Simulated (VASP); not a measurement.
## ZnGeP2: single point with r2SCAN

The system is ZnGeP2.

```
Zn Ge P
1.0
    -2.75057    2.75057    5.41924
     2.75057   -2.75057    5.41924
     2.75057    2.75057   -5.41924
Zn Ge P
2 2 4
Direct
  0.75000 0.25000 0.50000
  0.00000 0.00000 0.00000
  0.25000 0.75000 0.50000
  0.50000 0.50000 0.00000
  0.13002 0.62500 0.00502
  0.87500 0.86998 0.49498
  0.37500 0.38002 0.50502
  0.61998 0.12500 0.99498
```

This cell differs from its parent crystal: strain +1.0%.

- Program: VASP 6.6.1
- Task: single point
- Functional: r2SCAN
- Potentials or basis: VASP PAW PBE potentials, release 64 (Zn, Ge_d, P)
- Cutoff: 550 eV
- k mesh: 6 × 6 × 6
- Occupations: gaussian, width 0.01 eV
- Spin: no spin polarisation
- Dipole correction: no
- Further INCAR settings: ALGO = Normal; EDIFF = 1e-06; NBANDS = 46

```yaml
Pressure: -2.4 GPa
Largest_force: 0.012 eV/Å
Band_gap_on_the_k_mesh: 1.48 eV (least direct gap 1.62 eV)
```

Forces on the atoms (eV/Å):
```
Zn   0.000  0.000  0.000
Zn   0.000  0.000  0.000
Ge   0.000  0.000  0.000
Ge   0.000  0.000  0.000
P    0.000  0.012  0.000
P   -0.012  0.000  0.000
P    0.012  0.000  0.000
P    0.000 -0.012  0.000
```

Levels at points of the mesh, in eV from the valence-band top:
```
           k point  band 32  band 33  band 34  band 35  band 36  band 37  band 38  band 39  band 40  band 41
(0.00, 0.00, 0.00)    -2.56    -2.56    -0.08    -0.08     0.00     1.62     1.70     1.94     3.42     3.42
(0.50, 0.00, 0.00)    -2.74    -2.46    -1.85    -1.63    -0.94     2.60     2.77     3.09     4.30     4.44
(0.50, 0.50, 0.00)    -1.89    -1.20    -1.20    -0.74    -0.74     1.48     1.48     3.34     3.34     4.35
(0.50, 0.50, 0.50)    -2.52    -1.94    -1.94    -1.34    -1.34     1.53     1.53     1.79     1.79     2.75
```

Wall time 29 min on 1 thread of Oxide Virtual Turin-like Processor, on a shared host, peak memory 0.53 GiB.

Caveat: the cell differs from its parent crystal (strain +1.0%); the PAW data sets were made with another functional, which shifts forces and pressure a little. A k mesh can miss the band edges.
